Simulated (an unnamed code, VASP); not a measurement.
# One calculation of InGaSbP, two programs

```
Ga Sb In P
1.0
     4.21433    0.00000    0.00000
     0.00000    5.95996    0.00000
     0.00000    0.00000    8.61146
Ga Sb In P
2 2 2 2
Direct
  0.00000 0.97286 0.99186
  0.50000 0.47286 0.27035
  0.50000 0.23473 0.00899
  0.00000 0.73473 0.25323
  0.00000 0.02330 0.51475
  0.50000 0.52330 0.74746
  0.50000 0.26911 0.50614
  0.00000 0.76911 0.75607
```

Alike in both runs: functional PBE; k mesh 6 × 4 × 4; occupations gaussian, width 0.03 eV; no spin polarisation.

The unnamed code relaxed the structure, and its values are those at the end. VASP's run is a single point on that final structure, the one shown.

|  | VASP | unnamed code |
| --- | --- | --- |
| version | VASP 6.6.1 | unnamed code |
| potentials or method | VASP PAW PBE potentials, release 64 (Ga_d, Sb, In_d, P) | scalar-relativistic, plane waves, PAW |
| plane-wave cutoff (eV) | 400 | 420 |
| valence electrons in the cell | 72 | 92 |

```tsv
	VASP	unnamed code	unnamed code less VASP
gap on the k mesh at the Fermi level (eV)	0.07	0.08	+0.004
least direct gap on the mesh (eV)	0.07	0.08	+0.004
rms of the force components (eV/Å)	0.008	0.006	-0.0012
```

VASP's potentials hold 72 valence electrons a cell and the unnamed code's 92, so a difference there can come from the potentials and not from the codes.

Neither program's run includes spin-orbit coupling.

How long it took:

- unnamed code: 13 s of wall time on 8 threads of an Intel Xeon 6975P-C (Granite Rapids), started by `dft run input.yaml --threads 8 --pin off --max-ram 22528MiB --backend cpu --events-out ev --progress --plain --runs-dir out`.

Each run was timed once on a host shared with other jobs, which can slow it. The unnamed code's time covers its whole relaxation, of 6 steps. The unnamed code was a development build. These times show the scale of the cost.
